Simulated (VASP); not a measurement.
# Cu (I4/mmm) in VASP: further runs

Runs on Cu. Level: LDA. Tasks: single point.

Program: VASP 6.6.1. These are calculated values, not measurements. Logs are shortened: lines on timing, memory, paths and dates and some standing lists are left out, and cuts for length are marked.

### Step 1. The cell of the first run

The structure is tetragonal, space group I4/mmm (No. 139). Conventional cell: a = 2.833 Å, b = 2.833 Å, c = 2.506 Å, α = 90.00°, β = 90.00°, γ = 90.00°. Within 3.1 Å of Cu (site symmetry 4/mmm) lie 14 Cu at 2.36 to 2.83 Å.

### Step 2. Single point, LDA (10.06 Å³/atom)

INCAR

```
SYSTEM = Cu
PREC = Accurate
ENCUT = 520
EDIFF = 1E-7
ISMEAR = 0
SIGMA = 0.15
LREAL = .FALSE.
LASPH = .TRUE.
NELM = 80
ALGO = Fast
ISIF = 2
LWAVE = .FALSE.
LCHARG = .FALSE.
GGA = CA
NBANDS = 12
```

KPOINTS

```
regular mesh
0
G
  24 24 24
  0 0 0
```

POSCAR

```
Cu
1.0
   -1.4164189100      1.4164189100      1.2529641677
    1.4164189100     -1.4164189100      1.2529641677
    1.4164189100      1.4164189100     -1.2529641677
Cu
1
Direct
    0.0000000000      0.0000000000      0.0000000000
```

Potentials or basis: VASP PAW LDA potentials, release 64 (Cu).

Started as:

```
cat potpaw_LDA.64/Cu/POTCAR > POTCAR
mpirun -np 1 vasp_std > vasp.out
```

OUTCAR:

```text
SYSTEM = Cu
   PREC = Accurate
   ENCUT = 520
   EDIFF = 1E-7
   ISMEAR = 0
   LREAL = .FALSE.
   LASPH = .TRUE.
   NELM = 80
   ISIF = 2
   GGA = CA

 ion  position               nearest neighbor table
   1  0.000  0.000  0.000-

  LATTYP: Found a body centered tetragonal cell.
 ALAT       =     2.8328378200
 C/A-ratio  =     0.8845999999

  Lattice vectors:

 A1 = (  -1.4164189100,   1.4164189100,   1.2529641677)
 A2 = (   1.4164189100,  -1.4164189100,   1.2529641677)
 A3 = (   1.4164189100,   1.4164189100,  -1.2529641677)

Analysis of symmetry for initial positions (statically):
=====================================================================
 Subroutine PRICEL returns:
 Original cell was already a primitive cell.

 Routine SETGRP: Setting up the symmetry group for a
 body centered tetragonal supercell.

 Subroutine GETGRP returns: Found 16 space group operations
 (whereof 16 operations were pure point group operations)
 out of a pool of 16 trial point group operations.

The static configuration has the point symmetry D_4h.

Analysis of symmetry for dynamics (positions and initial velocities):
=====================================================================
 Subroutine PRICEL returns:
 Original cell was already a primitive cell.

 Routine SETGRP: Setting up the symmetry group for a
 body centered tetragonal supercell.

 Subroutine GETGRP returns: Found 16 space group operations
 (whereof 16 operations were pure point group operations)
 out of a pool of 16 trial point group operations.

The dynamic configuration has the point symmetry D_4h.

 Subroutine INISYM returns: Found 16 space group operations
 (whereof 16 operations are pure point group operations),
 and found     1 'primitive' translations

----------------------------------------------------------------------------------------

                                     Primitive cell

  volume of cell :      10.0550

  direct lattice vectors                    reciprocal lattice vectors
    -1.416418910  1.416418910  1.252964168     0.000000000  0.353002912  0.399053710
     1.416418910 -1.416418910  1.252964168     0.353002912  0.000000000  0.399053710
     1.416418910  1.416418910 -1.252964168     0.353002912  0.353002912  0.000000000

  length of vectors
     2.362711210  2.362711210  2.362711210     0.532780367  0.532780367  0.499221506

  position of ions in fractional coordinates (direct lattice)
     0.000000000  0.000000000  0.000000000

  ion indices of the primitive-cell ions
   primitive index   ion index
                 1           1

[... 85 lines left out ...]
   EFERMI =   0.00;   METHOD = LEGACY
   ISMEAR =     0;   SIGMA  =   0.15  broadening in eV -4-tet -1-fermi 0-gaus
   EFERMI_NEDOS =   21; number of points for ismear=-14 and -15
   IALGO  =     68    algorithm
   IMIX   =      4    mixing-type and parameters
     AMIX     =   0.40;   BMIX     =  1.00
     AMIX_MAG =   1.60;   BMIX_MAG =  1.00
  volume/ion in A,a.u.               =      10.06        67.85
  Fermi-wavevector in a.u.,A,eV,Ry     =   1.686857  3.187698 38.715213  2.845488
  Thomas-Fermi vector in A             =   2.769447
   LORBIT       =      0    0 simple, 1 ext, 2 COOP (PROOUT), +10 PAW based schemes
   GGA     = CA    functional components
   LHFCALC =     F    Hartree Fock is set to
   AEXX    =    0.0000 exact exchange contribution
   IVDW    =     0    specifies the selected vdW correction
   LEPSILON=     F    determine dielectric tensor
   LRPA    =     F    only Hartree local field effects (RPA)
 non-spin polarized calculation
 RMM-DIIS sequential band-by-band and
 Gauss-broadening in eV      SIGMA  =   0.15
  energy-cutoff  :      520.00
  volume of cell :       10.06
 maximum number of plane-waves:       291
 NGX is ok and might be reduce to    18

 number of electron      11.0000004 magnetization

 Free energy of the ion-electron system (eV)
  ---------------------------------------------------
  ext. energy  EPLUGINS =         0.00000000
  ---------------------------------------------------
  free energy    TOTEN  =        -4.61076294 eV

  energy without entropy =       -4.60699768  energy(sigma->0) =       -4.60888031

 E-fermi :   9.5918     XC(G=0): -14.0698

 val. band max:        9.5894251591   @ k =   0.5000   0.2917   0.0417
 cond. band min:       9.5948782044   @ k =  -0.2500  -0.2917   0.2500
 fundamental gap:      0.0054530452
 Fermi energy:         9.5917777261

 k-point     1 :       0.0000    0.0000    0.0000
  band No.  band energies     occupation
      1      -1.0978      2.00000
      2       5.4411      2.00000
      3       6.0941      2.00000
      4       6.0941      2.00000
      5       6.6786      2.00000
      6       7.3922      2.00000
      7      34.6296      0.00000
      8      34.6296      0.00000
      9      38.6057      0.00000
     10      39.4748      0.00000
     11      39.8368      0.00000
     12      41.4607      0.00000
[... 331 lines left out ...]
 k-point    24 :       0.4583    0.0417    0.0000
  band No.  band energies     occupation
      1       3.5159      2.00000
      2       4.7027      2.00000
      3       7.0059      2.00000
      4       7.5322      2.00000
      5       7.8759      2.00000
      6       9.1898      1.99985
      7      15.5304      0.00000
      8      26.9425      0.00000
      9      27.7256      0.00000
     10      32.5409      0.00000
     11      36.2150      0.00000
     12      44.5860      0.00000

 [... further k-points ...]

------------------------ aborting loop because EDIFF is reached ----------------------------------------

  FORCE on cell =-STRESS in cart. coord.  units (eV):
  Direction    XX          YY          ZZ          XY          YZ          ZX
  --------------------------------------------------------------------------------------
  -------------------------------------------------------------------------------------
  Total        1.2167356      1.2167356      1.4378914      0.0000000     -0.0000000      0.0000000
  in kB      193.8762943    193.8762943    229.1155598      0.0000000     -0.0000000      0.0000000
  external PRESSURE =     205.6227162 kB  Pullay stress =       0.0000000 kB

 VOLUME and BASIS-vectors are now :
 -----------------------------------------------------------------------------
  energy-cutoff  :      520.00
  volume of cell :       10.06
      direct lattice vectors                 reciprocal lattice vectors
    -1.416418910  1.416418910  1.252964168     0.000000000  0.353002912  0.399053710
     1.416418910 -1.416418910  1.252964168     0.353002912  0.000000000  0.399053710
     1.416418910  1.416418910 -1.252964168     0.353002912  0.353002912  0.000000000

 POSITION                                       TOTAL-FORCE (eV/Angst)
 -----------------------------------------------------------------------------------
      0.00000      0.00000      0.00000         0.000000      0.000000      0.000000
 -----------------------------------------------------------------------------------
    total drift:                                0.000000      0.000000      0.000000

  FREE ENERGIE OF THE ION-ELECTRON SYSTEM (eV)
  ---------------------------------------------------
  free  energy   TOTEN  =        -4.6107629363 eV

  energy  without entropy=       -4.6069976766  energy(sigma->0) =       -4.60888031
```

stdout:

```text
POSCAR found type information on POSCAR Cu
 POSCAR found :  1 types and       1 ions
 scaLAPACK will be used
 LDA part: xc-table for (Slater(with rela. corr.)+CA(PZ))
 , standard interpolation
 POSCAR, INCAR and KPOINTS ok, starting setup
 FFT: planning ... GRIDC
 FFT: planning ... GRID_SOFT
 FFT: planning ... GRID
 WAVECAR not read
 entering main loop
WARNING in EDDRMM: call to ZHEGV failed, returncode =   6  3     11
WARNING in EDDRMM: call to ZHEGV failed, returncode =   6  3      9
WARNING in EDDRMM: call to ZHEGV failed, returncode =   6  3      9
WARNING in EDDRMM: call to ZHEGV failed, returncode =   6  3      9
WARNING in EDDRMM: call to ZHEGV failed, returncode =   6  3      9
WARNING in EDDRMM: call to ZHEGV failed, returncode =   8  4     10
WARNING in EDDRMM: call to ZHEGV failed, returncode =   6  3      9
WARNING in EDDRMM: call to ZHEGV failed, returncode =   6  3      9
WARNING in EDDRMM: call to ZHEGV failed, returncode =   6  3     10
WARNING in EDDRMM: call to ZHEGV failed, returncode =   6  3      9
WARNING in EDDRMM: call to ZHEGV failed, returncode =   6  3      9
WARNING in EDDRMM: call to ZHEGV failed, returncode =   8  4     12
WARNING in EDDRMM: call to ZHEGV failed, returncode =   8  4     10
WARNING in EDDRMM: call to ZHEGV failed, returncode =   8  4     12
```

Wall time 60 s (1 thread of Intel Xeon 6975P-C (Granite Rapids), shared host); peak memory 0.22 GiB.

What came out:

```
Free energy            : -4.6108 eV
Pressure               : 20.6 GPa
Band gap on the k mesh : zero (an odd number of electrons rules out a gap without spin polarisation)
```

Stress tensor (GPa, compression positive):
```
19.39  0.00  0.00
 0.00 19.39  0.00
 0.00  0.00 22.91
```

Caveat: the cell stands under pressure.

### Step 3. Single point, LDA (10.06 Å³/atom)

INCAR

```
ALGO     = Normal         # electronic algorithm
EDIFF    = 1E-6           # SCF threshold, eV
ENCUT    = 520            # plane-wave cutoff, eV
ISIF     = 2              # what is computed and relaxed
ISMEAR   = 0              # smearing method
LASPH    = T              # aspherical terms in the spheres
LCHARG   = F              # write CHGCAR
LREAL    = F              # projectors in reciprocal space
LWAVE    = F              # write WAVECAR
NBANDS   = 12             # bands
NELM     = 60             # most SCF steps
PREC     = Accurate       # precision mode
SIGMA    = 0.15           # smearing width, eV
```

KPOINTS

```
k-points
0
Gamma
  24 24 24
```

POSCAR

```
Cu
1.0
   -1.4451972363      1.4451972363      1.2035602584
    1.4451972363     -1.4451972363      1.2035602584
    1.4451972363      1.4451972363     -1.2035602584
Cu
1
Direct
    0.0000000000      0.0000000000      0.0000000000
```

Potentials or basis: VASP PAW LDA potentials, release 64 (Cu).

Started as:

```
cat potpaw_LDA.64/Cu/POTCAR > POTCAR
mpirun -np 1 vasp_std > vasp.out
```

It took 39 s on 1 thread of Intel Xeon 6975P-C (Granite Rapids), shared host; peak memory 0.22 GiB.

The run converged. Its results:

| Quantity | Value |
| --- | --- |
| Free energy | -4.5914 eV |
| Pressure | 21.9 GPa |
| Band gap on the k mesh | zero (an odd number of electrons rules out a gap without spin polarisation) |

Stress tensor (GPa, compression positive):
```
17.69  0.00  0.00
 0.00 17.69  0.00
 0.00  0.00 30.24
```

Levels at points of the mesh, in eV from the Fermi level:
| k point | band 4 | band 5 | band 6 | band 7 | band 8 | band 9 |
| --- | --- | --- | --- | --- | --- | --- |
| (0.00, 0.00, 0.00) | -3.31 | -3.21 | -2.11 | 23.96 | 23.96 | 28.54 |
| (0.50, 0.00, 0.00) | -1.81 | -1.60 | -0.34 | 6.20 | 17.46 | 17.82 |
| (0.50, 0.50, 0.00) | -2.56 | -2.00 | -1.62 | 3.88 | 22.57 | 24.19 |
| (0.50, 0.50, 0.50) | -1.79 | -1.60 | 6.46 | 6.46 | 13.07 | 14.25 |

Caveat: the stress differs along the axes, from 18 to 30 GPa.
